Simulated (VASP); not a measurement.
# Nb in VASP: a series of runs, part 2 of 3

VASP 6.6.1.

## (3) Single point, PBE-based screened hybrid with 25 % exact exchange

This run uses another cell than the first one, of 18.92 Å³/atom.

Contents of POSCAR:

```
Nb
1.0
    0.0000000000      2.1150000000      2.1150000000
    2.1150000000      0.0000000000      2.1150000000
    2.1150000000      2.1150000000      0.0000000000
Nb
1
Direct
    0.0000000000      0.0000000000      0.0000000000
```

Contents of INCAR.step1:

```
  PREC = Accurate
  ENCUT = 520
  EDIFF = 1E-5
  ISMEAR = -1
  SIGMA = 0.05
  LREAL = F
  LASPH = T
  NELM = 100
  ALGO = Normal
  ISIF = 2
  LWAVE = T
  LCHARG = F
  GGA = PE
  NBANDS = 12
```

Contents of INCAR.step2:

```
  PREC = Accurate
  ENCUT = 520
  EDIFF = 1E-6
  ISMEAR = -1
  SIGMA = 0.05
  LREAL = F
  LASPH = T
  NELM = 100
  ALGO = Normal
  ISIF = 2
  LWAVE = F
  LCHARG = F
  GGA = PE
  LHFCALC = T
  AEXX = 0.25
  HFSCREEN = 0.3
  PRECFOCK = Normal
  ISTART = 1
  NBANDS = 12
```

Contents of KPOINTS:

```
Automatic mesh
0
Gamma
  6 6 6
```

Potentials or basis: VASP PAW PBE potentials, release 64 (Nb_sv).

The run is started by

```
$ cat potpaw_PBE.64/Nb_sv/POTCAR > POTCAR
$ cp INCAR.step1 INCAR
$ mpirun -np 1 vasp_std > vasp.out
$ cp INCAR.step2 INCAR
$ mpirun -np 1 vasp_std > vasp.out
```

OUTCAR:

```text
PREC = Accurate
   ENCUT = 520
   EDIFF = 1E-6
   ISMEAR = -1
   LREAL = F
   LASPH = T
   NELM = 100
   ISIF = 2
   GGA = PE
   LHFCALC = T
   AEXX = 0.25
   HFSCREEN = 0.3
   PRECFOCK = Normal
   ISTART = 1

 ion  position               nearest neighbor table
   1  0.000  0.000  0.000-

  LATTYP: Found a face centered cubic cell.
 ALAT       =     4.2300000000

  Lattice vectors:

 A1 = (   0.0000000000,   2.1150000000,   2.1150000000)
 A2 = (   2.1150000000,   0.0000000000,   2.1150000000)
 A3 = (   2.1150000000,   2.1150000000,   0.0000000000)

Analysis of symmetry for initial positions (statically):
=====================================================================
 Subroutine PRICEL returns:
 Original cell was already a primitive cell.

 Routine SETGRP: Setting up the symmetry group for a
 face centered cubic supercell.

 Subroutine GETGRP returns: Found 48 space group operations
 (whereof 48 operations were pure point group operations)
 out of a pool of 48 trial point group operations.

The static configuration has the point symmetry O_h .

Analysis of symmetry for dynamics (positions and initial velocities):
=====================================================================
 Subroutine PRICEL returns:
 Original cell was already a primitive cell.

 Routine SETGRP: Setting up the symmetry group for a
 face centered cubic supercell.

 Subroutine GETGRP returns: Found 48 space group operations
 (whereof 48 operations were pure point group operations)
 out of a pool of 48 trial point group operations.

The dynamic configuration has the point symmetry O_h .

 Subroutine INISYM returns: Found 48 space group operations
 (whereof 48 operations are pure point group operations),
 and found     1 'primitive' translations

----------------------------------------------------------------------------------------

                                     Primitive cell

  volume of cell :      18.9217

  direct lattice vectors                    reciprocal lattice vectors
     0.000000000  2.115000000  2.115000000    -0.236406619  0.236406619  0.236406619
     2.115000000  0.000000000  2.115000000     0.236406619 -0.236406619  0.236406619
     2.115000000  2.115000000  0.000000000     0.236406619  0.236406619 -0.236406619

  length of vectors
     2.991061684  2.991061684  2.991061684     0.409468276  0.409468276  0.409468276

  position of ions in fractional coordinates (direct lattice)
     0.000000000  0.000000000  0.000000000

  ion indices of the primitive-cell ions
   primitive index   ion index
                 1           1

----------------------------------------------------------------------------------------

 KPOINTS: Automatic mesh

Automatic generation of k-mesh.
 Grid dimensions read from file:
 generate k-points for:    6    6    6

 Generating k-lattice:

  Cartesian coordinates                     Fractional coordinates (reciprocal lattice)
    -0.039401103  0.039401103  0.039401103     0.166666667  0.000000000  0.000000000
     0.039401103 -0.039401103  0.039401103     0.000000000  0.166666667  0.000000000
     0.039401103  0.039401103 -0.039401103     0.000000000  0.000000000  0.166666667

[... 33 lines left out ...]
   dimension x,y,z NGXF=    48 NGYF=   48 NGZF=   48
   ions per type =               1
   NGX,Y,Z   is equivalent  to a cutoff of  13.34, 13.34, 13.34 a.u.
   NGXF,Y,Z  is equivalent  to a cutoff of  26.68, 26.68, 26.68 a.u.
 SYSTEM =  unknown system
   PREC   = accura    normal or accurate (medium, high low for compatibility)
   ISTART =      1    job   : 0-new  1-cont  2-samecut
   ICHARG =      0    charge: 1-file 2-atom 10-const
   ISPIN  =      1    spin polarized calculation?
   LNONCOLLINEAR =      F non collinear calculations
   LSORBIT =      F    spin-orbit coupling
   LASPH  =      T    aspherical Exc in radial PAW
   ENCUT  =  520.0 eV  38.22 Ry    6.18 a.u.   5.56  5.56  5.56*2*pi/ulx,y,z
   NELM   =    100;   NELMIN=  2; NELMDL=  0     # of ELM steps
   EDIFF  = 0.1E-05   stopping-criterion for ELM
   LREAL  =      F    real-space projection
   EDIFFG = 0.1E-04   stopping-criterion for IOM
   NSW    =      0    number of steps for IOM
   IBRION =     -1    ionic relax: 0-MD 1-quasi-New 2-CG
   NFREE  =      0    steps in history (QN), initial steepest desc. (CG)
   ISIF   =      2    stress and relaxation
   ISYM   =      3    0-nonsym 1-usesym 2-fastsym
   POTIM  = 0.5000    time-step for ionic-motion
   TEBEG  =    0.0;   TEEND  =   0.0 temperature during run
   PSTRESS=    0.0 pullay stress
   NELECT =      13.0000    total number of electrons
   NUPDOWN=      -1.0000    fix difference up-down
   EMIN   =  10.00;   EMAX   =-10.00  energy-range for DOS
   EFERMI =   0.00;   METHOD = LEGACY
   ISMEAR =    -1;   SIGMA  =   0.05  broadening in eV -4-tet -1-fermi 0-gaus
   EFERMI_NEDOS =   21; number of points for ismear=-14 and -15
   IALGO  =     38    algorithm
   IMIX   =      1    mixing-type and parameters
     AMIX     =   0.40;   BMIX     =  1.00
     AMIX_MAG =   1.60;   BMIX_MAG =  1.00
  volume/ion in A,a.u.               =      18.92       127.69
  Fermi-wavevector in a.u.,A,eV,Ry     =   1.444560  2.729823 28.392005  2.086754
  Thomas-Fermi vector in A             =   2.562841
   LORBIT       =      0    0 simple, 1 ext, 2 COOP (PROOUT), +10 PAW based schemes
   GGA     = PE    functional components
   LHFCALC =     T    Hartree Fock is set to
   PRECFOCK=normal    Normal, Fast or Accurate (Low or Medium for compatibility)
   ENCUT4O =  -1.0   cutoff for four orbital integrals eV
   NKREDX  =     1    reduce k-point grid by
   NKREDY  =     1    reduce k-point grid by
   NKREDZ  =     1    reduce k-point grid by
   AEXX    =    0.2500 exact exchange contribution
   HFSCREEN=    0.3000 screening length (either q_TF or 0.3 A-1)
   HFSCREENC=   0.3000 screening length for correlation (either q_TF or 0.3 A-1)
   ENCUTFOCK=  -1.0 apply spherical cutoff to Coloumb kernel
   IVDW    =     0    specifies the selected vdW correction
   LEPSILON=     F    determine dielectric tensor
   LRPA    =     F    only Hartree local field effects (RPA)
 non-spin polarized calculation
  energy-cutoff  :      520.00
  volume of cell :       18.92
 maximum number of plane-waves:       531
 NGX is ok and might be reduce to    24

 number of electron      13.0000001 magnetization

 Free energy of the ion-electron system (eV)
  ---------------------------------------------------
  ext. energy  EPLUGINS =         0.00000000
  ---------------------------------------------------
  free energy    TOTEN  =       -11.15319252 eV

  energy without entropy =      -11.13926142  energy(sigma->0) =      -11.14622697

 E-fermi :  10.8969     XC(G=0): -10.2036

 val. band max:       10.8110246045   @ k =   0.5000   0.1667   0.0000
 cond. band min:      10.9481876646   @ k =   0.5000   0.0000   0.0000
 fundamental gap:      0.1371630602
 Fermi energy:        10.8969301947

 k-point     1 :       0.0000    0.0000    0.0000
  band No.  band energies     occupation
      1     -47.8190      2.00000
      2     -21.7342      2.00000
      3     -21.7342      2.00000
      4     -21.7342      2.00000
      5       3.6887      2.00000
      6      11.0739      0.05644
      7      11.0739      0.05644
      8      11.0739      0.05643
      9      14.1082      0.00000
     10      14.1082      0.00000
     11      23.0990      0.00000
     12      28.1976      0.00000
[... 211 lines left out ...]
 k-point    16 :      -0.3333    0.5000    0.1667
  band No.  band energies     occupation
      1     -47.5390      2.00000
      2     -22.7529      2.00000
      3     -22.3690      2.00000
      4     -22.1928      2.00000
      5       7.3939      2.00000
      6       8.1198      2.00000
      7      11.1184      0.02356
      8      13.9230      0.00000
      9      16.5401      0.00000
     10      19.8760      0.00000
     11      22.3175      0.00000
     12      22.3854      0.00000

------------------------ aborting loop because EDIFF is reached ----------------------------------------

  FORCE on cell =-STRESS in cart. coord.  units (eV):
  Direction    XX          YY          ZZ          XY          YZ          ZX
  --------------------------------------------------------------------------------------
  -------------------------------------------------------------------------------------
  Total       -0.3127117     -0.3127117     -0.3127117     -0.0000000     -0.0000000      0.0000000
  in kB      -26.4785157    -26.4785157    -26.4785157     -0.0000000     -0.0000000      0.0000000
  external PRESSURE =     -26.4785157 kB  Pullay stress =       0.0000000 kB

 VOLUME and BASIS-vectors are now :
 -----------------------------------------------------------------------------
  energy-cutoff  :      520.00
  volume of cell :       18.92
      direct lattice vectors                 reciprocal lattice vectors
     0.000000000  2.115000000  2.115000000    -0.236406619  0.236406619  0.236406619
     2.115000000  0.000000000  2.115000000     0.236406619 -0.236406619  0.236406619
     2.115000000  2.115000000  0.000000000     0.236406619  0.236406619 -0.236406619

 POSITION                                       TOTAL-FORCE (eV/Angst)
 -----------------------------------------------------------------------------------
      0.00000      0.00000      0.00000        -0.000000     -0.000000     -0.000000
 -----------------------------------------------------------------------------------
    total drift:                                0.000000      0.000000      0.000000

  FREE ENERGIE OF THE ION-ELECTRON SYSTEM (eV)
  ---------------------------------------------------
  free  energy   TOTEN  =       -11.1531925240 eV

  energy  without entropy=      -11.1392614240  energy(sigma->0) =      -11.14622697
```

OUTCAR.step1:

```text
PREC = Accurate
   ENCUT = 520
   EDIFF = 1E-5
   ISMEAR = -1
   LREAL = F
[... 445 lines left out ...]

 POSITION                                       TOTAL-FORCE (eV/Angst)
 -----------------------------------------------------------------------------------
      0.00000      0.00000      0.00000         0.000000      0.000000      0.000000
 -----------------------------------------------------------------------------------
    total drift:                               -0.000000      0.000000      0.000000

  FREE ENERGIE OF THE ION-ELECTRON SYSTEM (eV)
  ---------------------------------------------------
  free  energy   TOTEN  =        -9.9032573451 eV

  energy  without entropy=       -9.8891129126  energy(sigma->0) =       -9.89618513
```

It took 14 min on 1 thread of Intel Xeon Platinum 8259CL at 2.50GHz (Skylake/Cascade Lake), shared host; peak memory 0.24 GiB.

Results:

* Free energy: -11.1532 eV
* Pressure: -2.6 GPa
* Band gap on the k mesh: zero (an odd number of electrons rules out a gap without spin polarisation)

Levels at points of the mesh, in eV from the Fermi level:
| k point | band 4 | band 5 | band 6 | band 7 | band 8 | band 9 |
| --- | --- | --- | --- | --- | --- | --- |
| (0.00, 0.00, 0.00) | -32.63 | -7.21 | 0.18 | 0.18 | 0.18 | 3.21 |
| (0.50, 0.00, 0.00) | -32.79 | -4.46 | 0.05 | 0.05 | 0.99 | 5.12 |
| (0.50, 0.50, 0.00) | -33.07 | -4.55 | -3.89 | 3.49 | 5.24 | 5.64 |

Caveat: the k points lie up to 0.43 Å⁻¹ apart, too coarse for converged energies and pressures of a metal; the PAW data sets were made with another functional, which shifts forces and pressure a little.

## (4) Single point, BLYP+D4, non-collinear spin, typed start (the cell strained at random)

Contents of INCAR:

```
SYSTEM = Nb
PREC = Accurate ; ENCUT = 520
EDIFF = 1E-7 ; ISMEAR = 0
SIGMA = 0.15 ; LREAL = .False.
LASPH = .True. ; NELM = 150
ALGO = Normal ; ISIF = 2
LWAVE = .False. ; LCHARG = .False.
LNONCOLLINEAR = .True. ; MAGMOM = 0.5 0 0
LORBIT = 11 ; LMAXMIX = 4
GGA = B5 ; ALDAX = 1.0
AGGAX = 1.0 ; AGGAC = 1.0
ALDAC = 0.0 ; IVDW = 13
VDW_S6 = 1.0 ; VDW_S8 = 2.34076671
VDW_A1 = 0.44488865 ; VDW_A2 = 4.0933009
NBANDS = 24
```

Contents of KPOINTS:

```
regular mesh
0
Gamma
  8 8 8
  0 0 0
```

Contents of POSCAR:

```
Nb
1.0
   -0.0601360000      2.1037490000      2.0778320000
    2.1432160000     -0.0445140000      2.0622110000
    2.1185720000      2.0634840000     -0.0198700000
Nb
1
Direct
    0.0000000000      0.0000000000      0.0000000000
```

The run is started by

```
$ cat potpaw_PBE.64/Nb_sv/POTCAR > POTCAR
$ mpirun -np 1 vasp_ncl > vasp.out
```

It took 2.2 min on 1 thread of Intel Xeon 6975P-C (Granite Rapids), shared host; peak memory 0.31 GiB.

The run converged. Its results:

- Free energy: -9.1546 eV
- Pressure: -1.3 GPa
- Band gap on the k mesh: zero (bands 13 and 14 overlap by 5.19 eV)
- Net moment: 0.00 μB per cell
- Valence electrons inside the program's atomic spheres: Nb 10.72
- Dispersion energy per atom: -0.594 eV

Stress tensor (GPa, compression positive):
```
 3.71 -2.47 -0.69
-2.47 -2.16 -0.12
-0.69 -0.12 -5.55
```

Levels at points of the mesh, in eV from the Fermi level:
| k point | band 8 | band 9 | band 10 | band 11 | band 12 | band 13 | band 14 | band 15 | band 16 | band 17 |
| --- | --- | --- | --- | --- | --- | --- | --- | --- | --- | --- |
| (0.00, 0.00, 0.00) | -30.13 | -6.02 | -6.02 | -0.39 | -0.39 | 0.17 | 0.17 | 0.35 | 0.35 | 2.33 |
| (0.50, 0.00, 0.00) | -30.28 | -3.76 | -3.76 | -0.08 | -0.08 | 0.02 | 0.02 | 1.33 | 1.33 | 4.17 |
| (0.00, 0.50, 0.00) | -30.28 | -3.76 | -3.76 | -0.33 | -0.33 | 0.19 | 0.19 | 1.46 | 1.46 | 4.16 |
| (0.50, 0.50, 0.00) | -30.55 | -3.95 | -3.95 | -3.32 | -3.32 | 4.01 | 4.01 | 4.45 | 4.45 | 4.93 |
| (0.00, 0.00, 0.50) | -30.31 | -3.76 | -3.76 | -0.58 | -0.58 | 0.31 | 0.31 | 1.66 | 1.66 | 4.36 |
| (0.50, 0.00, 0.50) | -30.55 | -3.94 | -3.94 | -3.29 | -3.29 | 3.81 | 3.81 | 4.35 | 4.35 | 4.94 |
| (0.00, 0.50, 0.50) | -30.54 | -3.93 | -3.93 | -3.25 | -3.25 | 3.36 | 3.36 | 4.44 | 4.44 | 5.02 |
| (0.50, 0.50, 0.50) | -30.34 | -3.76 | -3.76 | -0.59 | -0.59 | 0.18 | 0.18 | 1.84 | 1.84 | 4.56 |

Moments on the atoms (μB; x, y, z):
```
Nb  0.00 0.00 0.00
```

Caveat: the cell differs from its parent crystal (the cell strained at random); the stress differs along the axes, from -6 to 4 GPa; the PAW data sets were made with another functional, which shifts forces and pressure a little.

## (5) Single point, PBEsol

This run uses another cell than the first one, of 18.92 Å³/atom.

Contents of INCAR:

```
SYSTEM = Nb
ALGO = Normal
EDIFF = 1E-6
ENCUT = 500
GGA = PS
GGA_COMPAT = .False.
ISIF = 2
ISMEAR = -1
LASPH = .True.
LCHARG = .False.
LREAL = .False.
LWAVE = .False.
NBANDS = 12
NELM = 120
PREC = Accurate
SIGMA = 0.05
```

Contents of KPOINTS:

```
k-points
0
Gamma
  16 16 16
  0 0 0
```

Contents of POSCAR:

```
Nb
1.0
    0.0000000000      2.1150000000      2.1150000000
    2.1150000000      0.0000000000      2.1150000000
    2.1150000000      2.1150000000      0.0000000000
Nb
1
Direct
    0.0000000000      0.0000000000      0.0000000000
```

The run is started by

```
$ cat potpaw_PBE.64/Nb_sv/POTCAR > POTCAR
$ mpirun -np 1 vasp_std > vasp.out
```

It took 8.9 s on 1 thread of Intel Xeon 6975P-C (Granite Rapids), shared host; peak memory 0.16 GiB.

The run converged. Its results:

| Quantity | Value |
| --- | --- |
| Free energy | -10.5927 eV |
| Pressure | -7.2 GPa |
| Band gap on the k mesh | zero (an odd number of electrons rules out a gap without spin polarisation) |

Levels at points of the mesh, in eV from the Fermi level:
| k point | band 2 | band 3 | band 4 | band 5 | band 6 | band 7 | band 8 | band 9 | band 10 | band 11 |
| --- | --- | --- | --- | --- | --- | --- | --- | --- | --- | --- |
| (0.00, 0.00, 0.00) | -30.12 | -30.12 | -30.12 | -6.22 | 0.12 | 0.12 | 0.12 | 2.68 | 2.68 | 11.83 |
| (0.50, 0.00, 0.00) | -31.29 | -30.27 | -30.27 | -3.81 | -0.07 | -0.07 | 1.35 | 4.64 | 4.64 | 10.34 |
| (0.50, 0.50, 0.00) | -31.21 | -30.53 | -30.53 | -4.02 | -3.27 | 3.53 | 4.61 | 5.20 | 5.20 | 11.16 |

Caveat: the cell stands under tension; the PAW data sets were made with another functional, which shifts forces and pressure a little.

[end of part 2 of 3]

The gap in the log of VASP goes by the Fermi energy; the results here count the filled bands.